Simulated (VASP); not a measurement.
Write the native input for VASP 6.6.1 that does the following.

| Quantity | Value |
| --- | --- |
| Task | single point |
| Functional | PBEsol |
| Potentials or basis | VASP PAW PBE potentials, release 64 (La, Sc_sv, Ga_d, O) |
| Cutoff | 520 eV |
| k mesh | 1 × 1 × 1, shifted |
| Occupations | fermi-dirac, width 0.05 eV |
| Spin | no spin polarisation |
| Dipole correction | no |
| Further INCAR settings | LREAL = Auto; ALGO = Normal; EDIFF = 1e-06; NBANDS = 192; ISYM = -1 |

The structure of La4ScGa3O12 (a cell with a defect) lies in POSCAR:

```
La4ScGa3O12
1.0
    7.7293080000      0.0000000000      0.0000000000
    0.0000000000      7.7293080000      0.0000000000
    0.0000000000      0.0000000000      7.7293080000
La Sc Ga O
8 2 6 24
Direct
    0.0036660000      0.9795030000      0.0002630000
    0.9821290000      0.0138160000      0.4992890000
    0.0132890000      0.4962630000      0.9990670000
    0.9797190000      0.5145910000      0.5001250000
    0.5197840000      0.9855440000      0.9992310000
    0.4862180000      0.0038710000      0.5002910000
    0.5173690000      0.4863110000      0.0000670000
    0.4958420000      0.5206270000      0.4990950000
    0.2497530000      0.2500660000      0.2496790000
    0.2497530000      0.2500650000      0.7496780000
    0.2497520000      0.7500650000      0.2496780000
    0.2497520000      0.7500650000      0.7496790000
    0.7497520000      0.2500640000      0.2496780000
    0.7497520000      0.2500640000      0.7496790000
    0.7497520000      0.7500650000      0.2496780000
    0.7497530000      0.7500650000      0.7496780000
    0.1901110000      0.2142770000      0.9996030000
    0.3093940000      0.2858530000      0.4997540000
    0.2725400000      0.8029810000      0.9999530000
    0.2269640000      0.6971500000      0.4994040000
    0.7939520000      0.2864490000      0.0000210000
    0.7055500000      0.2136790000      0.4993360000
    0.7196430000      0.7224630000      0.9993810000
    0.7798600000      0.7776670000      0.4999760000
    0.9922960000      0.2795700000      0.3010500000
    0.9920740000      0.2785450000      0.6985700000
    0.9985200000      0.7176700000      0.2194150000
    0.9986120000      0.7193720000      0.7802280000
    0.5072070000      0.2205580000      0.1983060000
    0.5074300000      0.2215820000      0.8007870000
    0.5009840000      0.7824630000      0.2799400000
    0.5008920000      0.7807620000      0.7191310000
    0.2207320000      0.9928220000      0.2981030000
    0.2204760000      0.9928730000      0.7018640000
    0.2787690000      0.5073090000      0.2012510000
    0.2790260000      0.5072570000      0.7974940000
    0.7814970000      0.9984350000      0.2179190000
    0.7819460000      0.9987970000      0.7814780000
    0.7180070000      0.5016950000      0.2814370000
    0.7175590000      0.5013330000      0.7178800000
```

One way to write it, as run:

INCAR

```
SYSTEM = La4ScGa3O12
PREC     = Accurate       ! precision mode
ENCUT    = 520            ! plane-wave cutoff, eV
EDIFF    = 1E-6           ! SCF threshold, eV
ISMEAR   = -1             ! smearing method
SIGMA    = 0.05           ! smearing width, eV
LREAL    = Auto         
LASPH    = .TRUE.         ! aspherical terms in the spheres
NELM     = 200            ! most SCF steps
ALGO     = Normal         ! electronic algorithm
ISIF     = 2              ! what is computed and relaxed
LWAVE    = .FALSE.        ! write WAVECAR
LCHARG   = .FALSE.        ! write CHGCAR
GGA      = PS             ! functional
NBANDS   = 192            ! bands
ISYM     = -1           
GGA_COMPAT= .FALSE.      
LMAXMIX  = 6              ! l up to which the mixer works
```

KPOINTS

```
explicit points
1
Reciprocal
  0.25000000   0.25000000   0.25000000 1
```

Potentials or basis: VASP PAW PBE potentials, release 64 (La, Sc_sv, Ga_d, O).

Run with:

```bash
$ cat potpaw_PBE.64/La/POTCAR potpaw_PBE.64/Sc_sv/POTCAR potpaw_PBE.64/Ga_d/POTCAR potpaw_PBE.64/O/POTCAR > POTCAR
$ mpirun -np 1 vasp_std > vasp.out
```

It gave:

* Pressure: 8.7 GPa
* Largest force: 0.060 eV/Å
* Band gap on the k mesh: 4.75 eV

Caveat: the PAW data sets were made with another functional, which shifts forces and pressure a little; spin-orbit coupling is left out, which moves the levels of the heavy elements.

Run time: 7.3 min on 1 thread of Intel(R) Xeon(R) Platinum 8488C (Sapphire Rapids), with other jobs on the host, peak memory 0.56 GiB.
